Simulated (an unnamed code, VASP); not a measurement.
**GaAs: VASP beside the unnamed code**

The input INCAR:

```
SYSTEM = GaAs
PREC = Accurate
ENCUT = 520
EDIFF = 1E-7
ISMEAR = -1
SIGMA = 0.02
LREAL = .FALSE.
LASPH = .TRUE.
NELM = 60
ALGO = Normal
ISIF = 2
LWAVE = .FALSE.
LCHARG = .FALSE.
NBANDS = 36
```

The input KPOINTS:

```
Automatic mesh
0
G
  7 5 1
  0 0 0
```

The input POSCAR:

```
GaAs
1.0
    3.9619516307      0.0000000000      0.0000000000
    0.0000000000      5.6030457296      0.0000000000
    0.0000000000      0.0000000000     19.9620000000
Ga As
3 3
Direct
    0.2500000000      0.0875717740      0.4194812348
    0.7500000000      0.6726474701      0.4999953052
    0.2500000000      0.0875806441      0.5805270258
    0.7500000000      0.8697087613      0.3890043635
    0.2500000000      0.4127810378      0.5000029257
    0.7500000000      0.8697103127      0.6109891450
```

Input for the unnamed code:

```yaml
crystal:
  lattice:
    - [3.9619516307, 0.0, 0.0]
    - [0.0, 5.6030457296, 0.0]
    - [0.0, 0.0, 19.962]
  atoms:
    - { symbol: Ga, position: [0.25, 0.087571774, 0.4194812348] }
    - { symbol: As, position: [0.75, 0.8697087613, 0.3890043635] }
    - { symbol: Ga, position: [0.75, 0.6726474701, 0.4999953052] }
    - { symbol: As, position: [0.25, 0.4127810378, 0.5000029257] }
    - { symbol: Ga, position: [0.25, 0.0875806441, 0.5805270258] }
    - { symbol: As, position: [0.75, 0.8697103127, 0.610989145] }
kpoints:
  mp_grid: { grid: [7, 5, 1] }
scf:
  occupations: { method: fermi_dirac, width: 0.02 }
hamiltonian:
  xc: lda
  pseudopotentials: { kind: paw }
output:
  forces: true
  stress: true
  eigenvalues: true
  core_levels:
    shells: { Ga: ["2p"] }
    counted_from: conduction_bottom
    add_spin: false
```

Alike in both runs: task single point; functional LDA; k mesh 7 × 5 × 1; occupations fermi-dirac, width 0.02 eV; no spin polarisation.

|  | VASP | unnamed code |
| --- | --- | --- |
| version | VASP 6.6.1 | unnamed code |
| potentials or method | VASP PAW LDA potentials, release 64 (Ga_d, As) | PAW with the unnamed code's default frozen-core files, scalar-relativistic |
| plane-wave cutoff (eV) | 520 | 420 |
| valence electrons in the cell | 54 | 84 |

The unnamed code gave:

```
rms of the force components (eV/Å) : 0.000
```

Which values does VASP return?

rms of the force components (eV/Å): 0.017.

LDA's correlation is that of Perdew and Zunger in VASP and of Perdew and Wang (1992) in the unnamed code. VASP's potentials hold 54 valence electrons a cell and the unnamed code's 84, so a difference there can come from the potentials and not from the codes. The unnamed code's warnings: structure snapped to symmetry.

How long it took:

|  | VASP | unnamed code |
| --- | --- | --- |
| wall time | not given | 43 s |
| run on | 1 core | 2 threads |
| processor | AMD EPYC 7R13 | Intel Xeon Platinum 8488C (Sapphire Rapids) |
| launch command | `mpirun -np 1 vasp_std > vasp.out` | `dft run input.yaml --threads 2 --pin off --max-ram 4096MiB --backend cpu --events-out ev --progress --plain --runs-dir out` |

Each run was timed once on a host shared with other jobs, which can slow it. A time includes anything else that the run computed. The unnamed code was a development build.
